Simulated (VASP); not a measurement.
# SiC in VASP: single point with r2SCAN

Aim: the single point of SiC with r2SCAN.

All numbers are computed with VASP 6.6.1; they aren't measurements. Logs are shortened: lines on timing, memory, paths and dates and some standing lists are left out, and cuts for length are marked.

## 1. The cell of the first run

The cell holds a slab with vacuum, 2 atoms: a = 3.083 Å, b = 3.083 Å, c = 28.000 Å, α = 90.00°, β = 90.00°, γ = 120.00°.

## 2. Single point, r2SCAN

POSCAR reads:

```
SiC
1.0
    3.0830000000      0.0000000000      0.0000000000
   -1.5415000000      2.6699563199      0.0000000000
    0.0000000000      0.0000000000     28.0000000000
C Si
1 1
Direct
    0.3333333333      0.6666666667      0.5000000000
    0.6666666667      0.3333333333      0.5000000000
```

INCAR.step1 reads:

```
ALGO     = Normal         # electronic algorithm
DIPOL    = 0.5 0.5 0.500
EDIFF    = 1E-5           # SCF threshold, eV
ENCUT    = 580            # plane-wave cutoff, eV
GGA      = PE             # functional
GGA_COMPAT= False        
IDIPOL   = 3            
ISMEAR   = 0              # smearing method
LASPH    = True           # aspherical terms in the spheres
LCHARG   = False          # write CHGCAR
LDIPOL   = True         
LREAL    = False          # projectors in reciprocal space
LWAVE    = True           # write WAVECAR
NBANDS   = 11             # bands
NELM     = 120            # most SCF steps
NELMDL   = -8           
PREC     = Accurate       # precision mode
SIGMA    = 0.02           # smearing width, eV
```

INCAR.step2 reads:

```
ALGO     = Normal         # electronic algorithm
DIPOL    = 0.5 0.5 0.500
EDIFF    = 1E-6           # SCF threshold, eV
ENCUT    = 580            # plane-wave cutoff, eV
GGA_COMPAT= False        
IDIPOL   = 3            
ISIF     = 2              # what is computed and relaxed
ISMEAR   = 0              # smearing method
ISTART   = 1            
LASPH    = True           # aspherical terms in the spheres
LCHARG   = True           # write CHGCAR
LDIPOL   = True         
LELF     = True           # ELF
LMIXTAU  = True         
LREAL    = False          # projectors in reciprocal space
LVACPOTAV= True         
LVHAR    = True         
LWAVE    = False          # write WAVECAR
METAGGA  = R2SCAN         # meta-GGA
NBANDS   = 11             # bands
NELM     = 120            # most SCF steps
PREC     = Accurate       # precision mode
SIGMA    = 0.02           # smearing width, eV
```

KPOINTS reads:

```
k-points
0
Gamma
  9 9 1
```

Potentials or basis: VASP PAW PBE potentials, release 64 (C, Si).

Started as:

```sh
> cat potpaw_PBE.64/C/POTCAR potpaw_PBE.64/Si/POTCAR > POTCAR
> cp INCAR.step1 INCAR
> mpirun -np 1 vasp_std > vasp.out
> cp INCAR.step2 INCAR
> mpirun -np 1 vasp_std > vasp.out
```

OUTCAR:

```text
EDIFF = 1E-6
   ENCUT = 580
   ISIF = 2
   ISMEAR = 0
   ISTART = 1
   LASPH = True
   LREAL = False
   METAGGA = R2SCAN
   NELM = 120
   PREC = Accurate

 ion  position               nearest neighbor table
   1  0.333  0.667  0.500-   2 1.78   2 1.78   2 1.78
   2  0.667  0.333  0.500-   1 1.78   1 1.78   1 1.78

  LATTYP: Found a hexagonal cell.
 ALAT       =     3.0830000000
 C/A-ratio  =     9.0820629257

  Lattice vectors:

 A1 = (   3.0830000000,   0.0000000000,   0.0000000000)
 A2 = (  -1.5415000000,   2.6699563199,   0.0000000000)
 A3 = (   0.0000000000,   0.0000000000,  28.0000000000)

Analysis of symmetry for initial positions (statically):
=====================================================================
 Subroutine PRICEL returns:
 Original cell was already a primitive cell.

 Routine SETGRP: Setting up the symmetry group for a
 hexagonal supercell.

 Subroutine GETGRP returns: Found 12 space group operations
 (whereof 12 operations were pure point group operations)
 out of a pool of 24 trial point group operations.

The static configuration has the point symmetry D_3h.

Analysis of symmetry for dynamics (positions and initial velocities):
=====================================================================
 Subroutine PRICEL returns:
 Original cell was already a primitive cell.

 Routine SETGRP: Setting up the symmetry group for a
 hexagonal supercell.

 Subroutine GETGRP returns: Found 12 space group operations
 (whereof 12 operations were pure point group operations)
 out of a pool of 24 trial point group operations.

The dynamic configuration has the point symmetry D_3h.

 Subroutine INISYM returns: Found 12 space group operations
 (whereof 12 operations are pure point group operations),
 and found     1 'primitive' translations

----------------------------------------------------------------------------------------

                                     Primitive cell

  volume of cell :     230.4813

  direct lattice vectors                    reciprocal lattice vectors
     3.083000000  0.000000000  0.000000000     0.324359390  0.187268981  0.000000000
    -1.541500000  2.669956320  0.000000000     0.000000000  0.374537962  0.000000000
     0.000000000  0.000000000 28.000000000     0.000000000  0.000000000  0.035714286

  length of vectors
     3.083000000  3.083000000 28.000000000     0.374537962  0.374537962  0.035714286

  position of ions in fractional coordinates (direct lattice)
     0.333333333  0.666666667  0.500000000
     0.666666667  0.333333333  0.500000000

  ion indices of the primitive-cell ions
   primitive index   ion index
                 1           1
                 2           2

----------------------------------------------------------------------------------------

 KPOINTS: k-points

Automatic generation of k-mesh.
 Grid dimensions read from file:
 generate k-points for:    9    9    1

 Generating k-lattice:

  Cartesian coordinates                     Fractional coordinates (reciprocal lattice)
     0.036039932  0.020807665  0.000000000     0.111111111  0.000000000  0.000000000
     0.000000000  0.041615329  0.000000000     0.000000000  0.111111111  0.000000000
     0.000000000  0.000000000  0.035714286     0.000000000  0.000000000  1.000000000

  Length of vectors
     0.041615329  0.041615329  0.035714286

  Shift w.r.t. Gamma in fractional coordinates (k-lattice)
     0.000000000  0.000000000  0.000000000

 Subroutine IBZKPT returns following result:
 ===========================================

 Found     12 irreducible k-points:

 Following reciprocal coordinates:
            Coordinates               Weight
  0.000000  0.000000  0.000000      1.000000
  0.111111  0.000000  0.000000      6.000000
  0.222222  0.000000  0.000000      6.000000
  0.333333  0.000000  0.000000      6.000000
  0.444444  0.000000  0.000000      6.000000
  0.111111  0.111111  0.000000      6.000000
  0.222222  0.111111  0.000000     12.000000
  0.333333  0.111111  0.000000     12.000000
  0.444444  0.111111  0.000000      6.000000
  0.222222  0.222222  0.000000      6.000000
  0.333333  0.222222  0.000000     12.000000
  0.333333  0.333333  0.000000      2.000000
   k-points           NKPTS =     12   k-points in BZ     NKDIM =     12   number of bands    NBANDS=     11
   number of dos      NEDOS =    301   number of ions     NIONS =      2
   total plane-waves  NPLWV = 129024
   dimension x,y,z NGX =    24 NGY =   24 NGZ =  224
   dimension x,y,z NGXF=    48 NGYF=   48 NGZF=  448
   ions per type =               1   1
   NGX,Y,Z   is equivalent  to a cutoff of  12.94, 12.94, 13.30 a.u.
   NGXF,Y,Z  is equivalent  to a cutoff of  25.88, 25.88, 26.60 a.u.
 SYSTEM =  unknown system
   PREC   = accura    normal or accurate (medium, high low for compatibility)
   ISTART =      1    job   : 0-new  1-cont  2-samecut
   ICHARG =      0    charge: 1-file 2-atom 10-const
   ISPIN  =      1    spin polarized calculation?
   LNONCOLLINEAR =      F non collinear calculations
   LSORBIT =      F    spin-orbit coupling
   LASPH  =      T    aspherical Exc in radial PAW
   ENCUT  =  580.0 eV  42.63 Ry    6.53 a.u.   6.05  6.05 54.98*2*pi/ulx,y,z
   NELM   =    120;   NELMIN=  2; NELMDL=  0     # of ELM steps
   EDIFF  = 0.1E-05   stopping-criterion for ELM
   LREAL  =      F    real-space projection
   EDIFFG = 0.1E-04   stopping-criterion for IOM
   NSW    =      0    number of steps for IOM
   IBRION =     -1    ionic relax: 0-MD 1-quasi-New 2-CG
   NFREE  =      0    steps in history (QN), initial steepest desc. (CG)
   ISIF   =      2    stress and relaxation
   ISYM   =      2    0-nonsym 1-usesym 2-fastsym
   POTIM  = 0.5000    time-step for ionic-motion
   TEBEG  =    0.0;   TEEND  =   0.0 temperature during run
   PSTRESS=    0.0 pullay stress
   NELECT =       8.0000    total number of electrons
   NUPDOWN=      -1.0000    fix difference up-down
   EMIN   =  10.00;   EMAX   =-10.00  energy-range for DOS
   EFERMI =   0.00;   METHOD = LEGACY
   ISMEAR =     0;   SIGMA  =   0.02  broadening in eV -4-tet -1-fermi 0-gaus
   EFERMI_NEDOS =   21; number of points for ismear=-14 and -15
   IALGO  =     38    algorithm
   IMIX   =      4    mixing-type and parameters
     AMIX     =   0.40;   BMIX     =  1.00
     AMIX_MAG =   1.60;   BMIX_MAG =  1.00
  volume/ion in A,a.u.               =     115.24       777.68
  Fermi-wavevector in a.u.,A,eV,Ry     =   0.534023  1.009156  3.880110  0.285180
  Thomas-Fermi vector in A             =   1.558238
   LORBIT       =      0    0 simple, 1 ext, 2 COOP (PROOUT), +10 PAW based schemes
   METAGGA = R2SCAN    functional components
   LHFCALC =     F    Hartree Fock is set to
   AEXX    =    0.0000 exact exchange contribution
   IVDW    =     0    specifies the selected vdW correction
   LEPSILON=     F    determine dielectric tensor
   LRPA    =     F    only Hartree local field effects (RPA)
 non-spin polarized calculation
 Gauss-broadening in eV      SIGMA  =   0.02
  energy-cutoff  :      580.00
  volume of cell :      230.48
 maximum number of plane-waves:      7410
   NGX = 13   NGY = 13   NGZ =109

 number of electron       8.0000000 magnetization

 dipolmoment           0.000000      0.000000      0.000000 electrons x Angstroem

 Free energy of the ion-electron system (eV)
  ---------------------------------------------------
  ext. energy  EPLUGINS =         0.00000000
  ---------------------------------------------------
  free energy    TOTEN  =       -18.20682003 eV

  energy without entropy =      -18.20682003  energy(sigma->0) =      -18.20682003

 E-fermi :  -3.9065     XC(G=0):  -1.5360

 val. band max:       -3.9995570068   @ k =   0.3333   0.3333   0.0000
 cond. band min:      -1.1118208552   @ k =   0.3333   0.3333   0.0000
 fundamental gap:      2.8877361516
 Fermi energy:        -3.9065310168

 k-point     1 :       0.0000    0.0000    0.0000
  band No.  band energies     occupation
      1     -18.4898      2.00000
      2      -7.9849      2.00000
      3      -5.3784      2.00000
      4      -5.3784      2.00000
      5      -0.5261      0.00000
      6       1.1341      0.00000
      7       1.2452      0.00000
      8       1.7066      0.00000
      9       1.7266      0.00000
     10       2.5752      0.00000
     11       2.7352      0.00000

 k-point     2 :       0.1111    0.0000    0.0000
  band No.  band energies     occupation
      1     -18.2773      2.00000
      2      -7.7585      2.00000
      3      -6.2568      2.00000
      4      -5.6205      2.00000
      5      -0.1991      0.00000
      6       1.3774      0.00000
      7       1.5070      0.00000
      8       1.9533      0.00000
      9       1.9957      0.00000
     10       2.8293      0.00000
     11       2.9610      0.00000

 k-point     3 :       0.2222    0.0000    0.0000
  band No.  band energies     occupation
      1     -17.6552      2.00000
      2      -8.1638      2.00000
      3      -7.0940      2.00000
      4      -6.1498      2.00000
      5       0.4701      0.00000
      6       1.9795      0.00000
      7       2.2306      0.00000
      8       2.4054      0.00000
      9       2.6040      0.00000
     10       2.9738      0.00000
     11       3.2750      0.00000
[... 99 lines left out ...]
 k-point    11 :       0.3333    0.2222    0.0000
  band No.  band energies     occupation
      1     -15.2503      2.00000
      2     -11.4943      2.00000
      3      -9.0457      2.00000
      4      -4.4620      2.00000
      5      -0.8038      0.00000
      6       3.0316      0.00000
      7       4.1671      0.00000
      8       4.7759      0.00000
      9       6.1736      0.00000
     10       6.2157      0.00000
     11       6.4768      0.00000

 k-point    12 :       0.3333    0.3333    0.0000
  band No.  band energies     occupation
      1     -14.8723      2.00000
      2     -11.4788      2.00000
      3      -9.8891      2.00000
      4      -3.9996      2.00000
      5      -1.1118      0.00000
      6       3.4204      0.00000
      7       3.9106      0.00000
      8       5.5513      0.00000
      9       7.2223      0.00000
     10       8.0644      0.00000
     11       8.0937      0.00000

------------------------ aborting loop because EDIFF is reached ----------------------------------------

 vacuum level on the upper side and lower side of the slab       (xc-potential included)        -0.021        -0.021

  FORCE on cell =-STRESS in cart. coord.  units (eV):
  Direction    XX          YY          ZZ          XY          YZ          ZX
  --------------------------------------------------------------------------------------
  -------------------------------------------------------------------------------------
  Total       -0.2629666     -0.2629666     -0.0196548      0.0000000      0.0000000      0.0000000
  in kB       -1.8279966     -1.8279966     -0.1366293      0.0000000      0.0000000      0.0000000
  external PRESSURE =      -1.2642075 kB  Pullay stress =       0.0000000 kB

 VOLUME and BASIS-vectors are now :
 -----------------------------------------------------------------------------
  energy-cutoff  :      580.00
  volume of cell :      230.48
      direct lattice vectors                 reciprocal lattice vectors
     3.083000000  0.000000000  0.000000000     0.324359390  0.187268981  0.000000000
    -1.541500000  2.669956320  0.000000000     0.000000000  0.374537962  0.000000000
     0.000000000  0.000000000 28.000000000     0.000000000  0.000000000  0.035714286

 POSITION                                       TOTAL-FORCE (eV/Angst)
 -----------------------------------------------------------------------------------
     -0.00000      1.77997     14.00000        -0.000000      0.000000      0.000000
      1.54150      0.88999     14.00000         0.000000     -0.000000      0.000000
 -----------------------------------------------------------------------------------
    total drift:                               -0.000000      0.000000     -0.000000

  FREE ENERGIE OF THE ION-ELECTRON SYSTEM (eV)
  ---------------------------------------------------
  free  energy   TOTEN  =       -18.2068200268 eV

  energy  without entropy=      -18.2068200268  energy(sigma->0) =      -18.20682003

 vacuum level on the upper side and lower side of the slab         1.185         1.185
```

Run time: 98 s. Hardware: 1 thread of Intel Xeon 6975P-C (Granite Rapids), shared host; peak memory 0.41 GiB.

Results:

```yaml
Free_energy: -18.2068 eV
Band_gap_on_the_k_mesh: 2.89 eV
Ionisation_potential_of_the_upper_face: 5.18 eV
```

Caveat: the PAW data sets were made with another functional, which shifts forces and pressure a little.
